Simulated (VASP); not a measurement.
# Li8Nb8CuO24 (a cell with a defect) in VASP: a series of runs, part 2 of 2

VASP 6.6.1. The steps go on from the part before.

## 4. Single point, PBE

INCAR

```
SYSTEM = Li8Nb8CuO24
ALGO     = Normal         ! electronic algorithm
EDIFF    = 1E-6           ! SCF threshold, eV
ENCUT    = 650            ! plane-wave cutoff, eV
GGA      = PE             ! functional
GGA_COMPAT= .FALSE.      
ISIF     = 2              ! what is computed and relaxed
ISMEAR   = -1             ! smearing method
ISYM     = -1           
LASPH    = .TRUE.         ! aspherical terms in the spheres
LCHARG   = .FALSE.        ! write CHGCAR
LREAL    = Auto         
LWAVE    = .FALSE.        ! write WAVECAR
NBANDS   = 168            ! bands
NELECT   = 282.0        
NELM     = 120            ! most SCF steps
PREC     = Accurate       ! precision mode
SIGMA    = 0.01           ! smearing width, eV
```

KPOINTS

```
explicit points
1
Reciprocal
  0.25000000   0.25000000   0.25000000 1
```

POSCAR

```
Li8Nb8CuO24
1.0
    2.5949501400      1.4981951600      4.6722232500
   -5.1899002700      2.9963903200      9.3444465000
    0.0000000000     -5.9927806400      9.3444465000
Li Nb O Cu
8 8 24 1
Direct
    0.6852524617      0.3511622337      0.3241280060
    0.2160124264      0.1113875886      0.1131422131
    0.7253707773      0.3644127829      0.8571773658
    0.2258328577      0.1111609040      0.6111260150
    0.7203486653      0.8603359675      0.3607184008
    0.2242319720      0.6104839443      0.1095402077
    0.7213085208      0.8603800487      0.8582427246
    0.2306209018      0.6160462774      0.6144353419
    1.0151947421      0.5120961097      0.5008811194
    0.4963341593      0.2450519914      0.2470645830
    0.9974405008      0.5042982006      0.9973359841
    0.4976404377      0.2496892148      0.7604703251
    0.9923125232      0.9998408931      0.5014587674
    0.5076699980      0.7587986527      0.2445763928
    1.0082347296      0.9996581019      0.9979331150
    0.4929808909      0.7517754925      0.7525982785
    0.2799322556      0.3272928491      0.4404681956
    0.6423870800      0.4448810811      0.1306586418
    0.8769071653      0.1396904244      0.3210004206
    0.3857137426      0.0692340723      0.3879469158
    0.7742952126      0.1948730067      0.0679729420
    0.1219571764      0.3892610044      0.2023383851
    0.2828147387      0.3197046300      0.9469109370
    0.6579927056      0.4476801369      0.6421120923
    0.8986244286      0.1381397617      0.8196604731
    0.3884022369      0.0706257192      0.8925478662
    0.7802527602      0.1873036010      0.5782470299
    0.1539211083      0.3927978373      0.6957827672
    0.2755997512      0.8227735391      0.4440843143
    0.6443148694      0.9454121862      0.1388020673
    0.9015487591      0.6482284637      0.3205329206
    0.4179805871      0.5669885027      0.3904128140
    0.7817617398      0.6932886084      0.0716934184
    0.1477314574      0.8897336222      0.1936054124
    0.2823300921      0.8196844430      0.9442394855
    0.6351168426      0.9463562466      0.6416076121
    0.8931089480      0.6413216086      0.8194023206
    0.3908558087      0.5703620843      0.8899510978
    0.7856839703      0.6988879439      0.5706109062
    0.1423219532      0.8861646916      0.6941906629
    0.8232558894      0.3947580645      0.4390007561
```

Potentials or basis: VASP PAW PBE potentials, release 64 (Li_sv, Nb_sv, O, Cu).

Started as:

```console
$ cat potpaw_PBE.64/Li_sv/POTCAR potpaw_PBE.64/Nb_sv/POTCAR potpaw_PBE.64/O/POTCAR potpaw_PBE.64/Cu/POTCAR > POTCAR
$ mpirun -np 1 vasp_std > vasp.out
```

OUTCAR:

```text
SYSTEM = Li8Nb8CuO24
   EDIFF = 1E-6
   ENCUT = 650
   GGA = PE
   ISIF = 2
   ISMEAR = -1
   ISYM = -1
   LASPH = .TRUE.
   LREAL = Auto
   NELECT = 282.0
   NELM = 120
   PREC = Accurate

 ion  position               nearest neighbor table
   1  0.685  0.351  0.324-  18 1.88  17 1.95  19 1.97  41 2.16  22 2.17  10 2.60
   2  0.216  0.111  0.113-  19 2.06  23 2.07  30 2.09  34 2.28
   3  0.725  0.364  0.857-  38 2.05  21 2.07  28 2.09  24 2.20
   4  0.226  0.111  0.611-  36 2.03  25 2.05  17 2.12
[... 389 lines left out ...]
  Total       -8.8595144     -7.2814193     -2.3035938     -0.8781416     -0.3606253     -0.5174543
  in kB      -32.5602900    -26.7605100     -8.4661166     -3.2273265     -1.3253621     -1.9017364
  external PRESSURE =     -22.5956389 kB  Pullay stress =       0.0000000 kB

 VOLUME and BASIS-vectors are now :
 -----------------------------------------------------------------------------
  energy-cutoff  :      650.00
  volume of cell :      435.95
      direct lattice vectors                 reciprocal lattice vectors
     2.594950140  1.498195160  4.672223250     0.192681930  0.111244964  0.071343623
    -5.189900270  2.996390320  9.344446500    -0.096340965  0.055622482  0.035671811
     0.000000000 -5.992780640  9.344446500     0.000000000 -0.111244964  0.035671811

 POSITION                                       TOTAL-FORCE (eV/Angst)
 -----------------------------------------------------------------------------------
     -0.04430      0.13643      9.51187         0.003012     -0.009363      0.023394
     -0.01755     -0.02065      3.10737         0.001305     -0.002124     -0.001635
     -0.00897     -2.95821     14.80418         0.003722      0.001201     -0.005991
      0.00911     -2.99092      7.80451        -0.004199      0.000532     -0.003791
     -2.59579      1.49542     14.77571         0.001999      0.001267      0.003535
     -2.58648      1.50874      7.77589        -0.004531     -0.002848      0.004340
[... 33 lines left out ...]
     -4.22979     -1.29161     15.43251         0.001135      0.006847     -0.011336
      0.08755     -0.21459     11.63745        -0.007542      0.026478      0.002951
 -----------------------------------------------------------------------------------
    total drift:                               -0.001243      0.002654      0.017372

  FREE ENERGIE OF THE ION-ELECTRON SYSTEM (eV)
  ---------------------------------------------------
  free  energy   TOTEN  =      -327.6636318285 eV

  energy  without entropy=     -327.6636318285  energy(sigma->0) =     -327.66363183
```

It took 4.5 min on 1 thread of Intel Xeon 6975P-C (Granite Rapids), shared host; peak memory 0.9 GiB.

What came out:

- Free energy: -327.6636 eV
- Largest force: 0.048 eV/Å

Forces in eV/Å, atoms in the order of the input:
```
Li   0.003 -0.009  0.023
Li   0.001 -0.002 -0.002
Li   0.004  0.001 -0.006
Li  -0.004  0.001 -0.004
Li   0.002  0.001  0.004
Li  -0.005 -0.003  0.004
Li  -0.001  0.002  0.000
Li   0.001  0.002 -0.002
Nb   0.006 -0.004  0.035
Nb  -0.010  0.013  0.022
Nb   0.005 -0.005  0.026
Nb   0.011  0.002  0.025
Nb  -0.005  0.001  0.033
Nb   0.002  0.000  0.022
Nb  -0.002 -0.006  0.028
Nb   0.007  0.003  0.032
O   -0.005  0.007  0.003
O    0.009  0.013 -0.013
O   -0.001 -0.011 -0.006
O   -0.008 -0.007 -0.018
O    0.008 -0.009 -0.011
O    0.008  0.011 -0.010
O   -0.009  0.009 -0.013
O    0.009  0.000  0.000
O   -0.007 -0.010 -0.016
O   -0.012  0.000 -0.006
O    0.021 -0.036 -0.023
O   -0.002  0.008 -0.012
O   -0.005  0.007 -0.004
O    0.013  0.002 -0.008
O    0.002 -0.012 -0.006
O   -0.032  0.004 -0.018
O    0.005 -0.012 -0.009
O    0.003  0.006 -0.011
O   -0.004  0.012 -0.012
O    0.012 -0.003 -0.008
O   -0.009  0.000 -0.014
O   -0.008  0.007 -0.006
O    0.005 -0.014 -0.010
O    0.001  0.007 -0.011
Cu  -0.008  0.026  0.003
```

Caveat: the cell carries a net charge on a neutralising background, which shifts energy and pressure; the cell is charged against a uniform background, so pressure and absolute levels hang on convention.

## 5. Single point, PBE

INCAR

```
  ALGO = Normal
  EDIFF = 1E-6
  ENCUT = 650
  GGA = PE
  GGA_COMPAT = F
  ISIF = 2
  ISMEAR = -1
  ISYM = -1
  LASPH = T
  LCHARG = F
  LREAL = Auto
  LWAVE = F
  NBANDS = 168
  NELECT = 282.0
  NELM = 120
  PREC = Accurate
  SIGMA = 0.01
```

KPOINTS is that of step 4.

POSCAR

```
Li8Nb8CuO24
1.0
    2.5949501400      1.4981951600      4.6722232500
   -5.1899002700      2.9963903200      9.3444465000
    0.0000000000     -5.9927806400      9.3444465000
Li Nb O Cu
8 8 24 1
Direct
    0.5750101056      0.4269861536      0.3166889710
    0.2405393484      0.1037350600      0.1106277131
    0.7249997664      0.3568766545      0.8602255286
    0.2343655247      0.1129948208      0.6176236216
    0.7313871224      0.8603845707      0.3574944211
    0.2249928715      0.6041906627      0.1102632190
    0.7247355723      0.8593879348      0.8616213951
    0.2225748395      0.6119475223      0.6061900806
    0.9785557300      0.5095828804      0.5088900882
    0.5473615313      0.2382565787      0.2427347488
    1.0169567478      0.5038125819      0.9925200301
    0.4836352639      0.2504160635      0.7624522830
    1.0083120927      0.9966710990      0.5035532104
    0.5046558554      0.7553607157      0.2477925667
    1.0101166013      0.9964808468      0.9985889233
    0.5012646520      0.7523350307      0.7523376793
    0.2774165076      0.3307818871      0.4428349497
    0.6601434672      0.4435883664      0.1278504389
    0.8987684775      0.1354868783      0.3182864964
    0.4059467755      0.0685079912      0.3856120080
    0.7940293753      0.1934606806      0.0623459626
    0.1709069777      0.3964812383      0.1828479327
    0.2908959657      0.3165849903      0.9465664554
    0.6353067102      0.4456438691      0.6441783282
    0.8969965511      0.1362363994      0.8223677147
    0.3947232340      0.0663589074      0.8922306601
    0.7761829338      0.1866193881      0.5845747164
    0.1381254902      0.3885444142      0.6993062010
    0.2800405027      0.8217165879      0.4467395215
    0.6477810877      0.9435246092      0.1409234789
    0.8888690559      0.6413342662      0.3230842610
    0.3771368868      0.5801114204      0.3942750528
    0.7790877045      0.6907644774      0.0739749122
    0.1467154465      0.8927632570      0.1933016779
    0.2882624522      0.8159986648      0.9451543868
    0.6464875669      0.9457488096      0.6398679265
    0.9030907186      0.6406763548      0.8162714214
    0.4002668330      0.5704811885      0.8851800961
    0.7792232656      0.6981108179      0.5707927968
    0.1472813003      0.8885682558      0.6947893978
    0.9473086863      0.3267889015      0.3994979182
```

Started as:

```console
$ cat potpaw_PBE.64/Li_sv/POTCAR potpaw_PBE.64/Nb_sv/POTCAR potpaw_PBE.64/O/POTCAR potpaw_PBE.64/Cu/POTCAR > POTCAR
$ mpirun -np 1 vasp_std > vasp.out
```

Wall time 4.3 min (1 thread of Intel Xeon 6975P-C (Granite Rapids), shared host); peak memory 0.9 GiB.

The run converged. Its results:

```
Free energy   : -327.4056 eV
Largest force : 0.369 eV/Å
```

Forces on the atoms (eV/Å):
```
Li   0.041 -0.018 -0.035
Li  -0.006 -0.013  0.019
Li  -0.009 -0.005 -0.001
Li   0.025 -0.014  0.010
Li   0.006 -0.007 -0.006
Li   0.010  0.012 -0.025
Li   0.013  0.033 -0.011
Li  -0.011  0.008  0.005
Nb  -0.010 -0.015  0.070
Nb   0.009 -0.006 -0.012
Nb   0.035 -0.024  0.031
Nb   0.009 -0.017  0.026
Nb  -0.041  0.043  0.026
Nb   0.025 -0.040 -0.008
Nb   0.016 -0.012  0.037
Nb   0.011  0.016  0.005
O   -0.011 -0.022 -0.009
O    0.008  0.037 -0.052
O   -0.033  0.014 -0.008
O   -0.014  0.026 -0.040
O    0.025  0.008 -0.027
O    0.023  0.042 -0.057
O   -0.021  0.007 -0.003
O    0.015  0.009  0.006
O   -0.009 -0.001 -0.022
O   -0.002 -0.008 -0.006
O   -0.011 -0.123 -0.018
O    0.008  0.000 -0.012
O    0.002  0.033 -0.022
O    0.023 -0.004 -0.018
O    0.013 -0.007  0.001
O    0.018  0.018 -0.010
O    0.016  0.001 -0.022
O    0.011  0.005 -0.025
O    0.007  0.014 -0.013
O    0.024  0.023  0.001
O   -0.007  0.000 -0.011
O   -0.022  0.008 -0.017
O    0.025 -0.003 -0.021
O   -0.005  0.046 -0.024
Cu  -0.206 -0.061  0.299
```

Levels at points of the mesh, in eV from the Fermi level:
| k point | band 139 | band 140 | band 141 | band 142 | band 143 | band 144 |
| --- | --- | --- | --- | --- | --- | --- |
| (0.25, 0.25, 0.25) | -1.12 | -0.84 | -0.43 | 1.46 | 1.57 | 1.63 |

Caveat: the cell carries a net charge on a neutralising background, which shifts energy and pressure; the cell is charged against a uniform background, so pressure and absolute levels hang on convention.
